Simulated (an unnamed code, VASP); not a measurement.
**BP in VASP and in the unnamed code**

POSCAR

```
BP
1.0
   -0.0874149876      2.2943164744      2.2943164744
    2.2943164744     -0.0874149876      2.2943164744
    2.2943164744      2.2943164744     -0.0874149876
B P
1 1
Direct
   -0.0011357198     -0.0011357198     -0.0011357198
    0.2511357198      0.2511357198      0.2511357198
```

File INCAR.step1:

```
SYSTEM = BP
PREC = Accurate
ENCUT = 520
EDIFF = 1E-5
ISMEAR = 0
SIGMA = 0.01
LREAL = .FALSE.
LASPH = .TRUE.
NELM = 60
ALGO = Normal
ISIF = 2
LWAVE = .TRUE.
LCHARG = .FALSE.
NBANDS = 11
GGA = PE
```

Contents of INCAR.step2:

```
SYSTEM = BP
PREC = Accurate
ENCUT = 520
EDIFF = 1E-6
ISMEAR = 0
SIGMA = 0.01
LREAL = .FALSE.
LASPH = .TRUE.
NELM = 60
ALGO = Normal
ISIF = 2
LWAVE = .FALSE.
LCHARG = .FALSE.
GGA = PE
LHFCALC = .TRUE.
HFSCREEN = 0.2079
PRECFOCK = Normal
NBANDS = 11
ISTART = 1
```

Contents of KPOINTS:

```
Automatic mesh
0
G
  6 6 6
  0 0 0
```

Input for the unnamed code:

```yaml
crystal:
  lattice:
    - [-0.0874149876, 2.2943164744, 2.2943164744]
    - [2.2943164744, -0.0874149876, 2.2943164744]
    - [2.2943164744, 2.2943164744, -0.0874149876]
  atoms:
    - { symbol: B, position: [-0.0011357198, -0.0011357198, -0.0011357198] }
    - { symbol: P, position: [0.2511357198, 0.2511357198, 0.2511357198] }
kpoints:
  mp_grid: { grid: [6, 6, 6] }
  band_path:
    path:
      - [0.0, 0.0, 0.0]
      - [-0.5, -0.5, 0.0]
      - [-0.375, -0.375, 0.25]
      - [-0.375, 0.0, 0.375]
      - [0.0, 0.0, 0.5]
      - [-0.5, -0.25, 0.25]
      - [0.0, 0.450521, 0.450521]
    npoints: 1
hamiltonian:
  xc: hse06
scf:
  occupations: { method: fixed }
  n_extra_bands: 4
output:
  forces: true
  stress: true
  eigenvalues: true
```

Change from the starting cell: epitaxial_111 strain +5.0%.

Alike in both runs: task single point; functional HSE06; k mesh 6 × 6 × 6; no spin polarisation.

|  | VASP | unnamed code |
| --- | --- | --- |
| version | VASP 6.6.1 | unnamed code |
| potentials or method | VASP PAW PBE potentials, release 64 (B, P) | plane waves, PAW |
| plane-wave cutoff (eV) | 520 | 420 |
| occupations | gaussian, width 0.01 eV | fixed |
| valence electrons in the cell | 8 | 8 |

The unnamed code gave:

- gap on the k mesh at the Fermi level (eV): 1.81
- pressure (GPa): -13.8
- traceless stress, the component that is largest in VASP (GPa): 6.22
- rms of the force components (eV/Å): 0.015

**Question.** What did VASP give for the same quantities?

**Answer.** gap on the k mesh at the Fermi level (eV): 1.81; pressure (GPa): -14.2; traceless stress, the component that is largest in VASP (GPa): 6.22; rms of the force components (eV/Å): 0.011.

Atom by atom the forces differ by 0.004 eV/Å (rms over components). The unnamed code's warnings: stress exchange threshold loose, stress scf threshold loose.

Time and hardware:

|  | VASP | unnamed code |
| --- | --- | --- |
| wall time | not given | 21 s |
| run on | 1 core | 2 threads |
| processor | Intel Xeon Platinum 8259CL (Skylake/Cascade Lake) | not recorded |
| launch command | `mpirun -np 1 vasp_std > vasp.out` | `dft run input.yaml --threads 2 --pin off --max-ram 2211MiB --backend cpu --events-out ev --progress --plain --runs-dir out` |

Each time is that of a single run on a host shared with other jobs, which can slow it. A run may also have computed things that aren't shown. The unnamed code was a development build.
